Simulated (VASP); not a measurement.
SiO2:

```
Si O
1.0
    -2.51488    2.51488    3.68803
     2.51488   -2.51488    3.68803
     2.51488    2.51488   -3.68803
Si O
2 4
Cartesian
  0.0000 0.0000 0.0000
  0.0000 2.5149 1.8440
  1.2574 2.9759 2.7660
  0.4610 1.2574 0.9220
  -1.2574 2.0539 2.7660
  -0.4610 3.7723 0.9220
```

```yaml
Program: VASP 6.6.1
Task: relaxation of cell and atoms
Functional: LDA
Potentials_or_basis: VASP PAW LDA potentials, release 64 (Si, O)
Cutoff: 600 eV
k_mesh: 6 × 6 × 6
Occupations: gaussian, width 0.01 eV
Spin: no spin polarisation
```

At the start: pressure -5.3 GPa; volume 15.55 Å³/atom.

Task: How do energy, volume and symmetry change on relaxing?

Result: Over 18 steps the energy falls by 9.5 meV/atom and the volume is 14.73 Å³/atom (-5.3 %); space group I-42d (No. 122, to 0.1 Å) before and after.

The path:
```
step  energy change (eV)  largest force (eV/Å)  pressure (GPa)  volume (Å³)
   1              0.0000                0.3263           -5.35        93.30
   2              0.0595                0.5757            8.76        86.46
   3             -0.0541                0.0228           -0.11        90.43
   4             -0.0542                0.0303            0.00        90.37
   5             -0.0543                0.0296            0.00        90.32
   6             -0.0547                0.0276            0.00        90.17
   7             -0.0554                0.0233            0.00        89.88
   8             -0.0565                0.0115           -0.01        89.29
   9             -0.0566                0.0207           -0.11        88.12
  10             -0.0569                0.0045           -0.05        88.65
  11             -0.0571                0.0224            0.32        88.30
  12             -0.0571                0.0156            0.22        88.39
  13             -0.0572                0.0104            0.15        88.37
  14             -0.0573                0.0001           -0.02        88.34
  15             -0.0573                0.0018            0.01        88.34
  16             -0.0573                0.0021            0.01        88.34
  17             -0.0573                0.0011            0.00        88.35
  18             -0.0573                0.0007            0.00        88.35
```

Final structure:
```cif
data_structure
_symmetry_space_group_name_H-M 'P 1'
_symmetry_Int_Tables_number 1
_cell_length_a 5.0408
_cell_length_b 5.0408
_cell_length_c 5.0408
_cell_angle_alpha 121.542
_cell_angle_beta 121.542
_cell_angle_gamma 87.348
_cell_volume 88.35
loop_
_atom_site_label
_atom_site_type_symbol
_atom_site_fract_x
_atom_site_fract_y
_atom_site_fract_z
_atom_site_occupancy
Si1 Si 0.00000 0.00000 0.00000 1
Si2 Si 0.75000 0.25000 0.50000 1
O1 O 0.97503 0.62500 0.85003 1
O2 O 0.37500 0.22503 0.35003 1
O3 O 0.77497 0.12500 0.14997 1
O4 O 0.87500 0.02497 0.64997 1
```

Time and hardware: the LDA cell relaxation behind this (6 atoms in its input) needed 19 min of wall time on one MPI rank of virtual AMD Turin. Command: `mpirun -np 1 vasp_std > vasp.out`. The host was shared, so the time is rough.
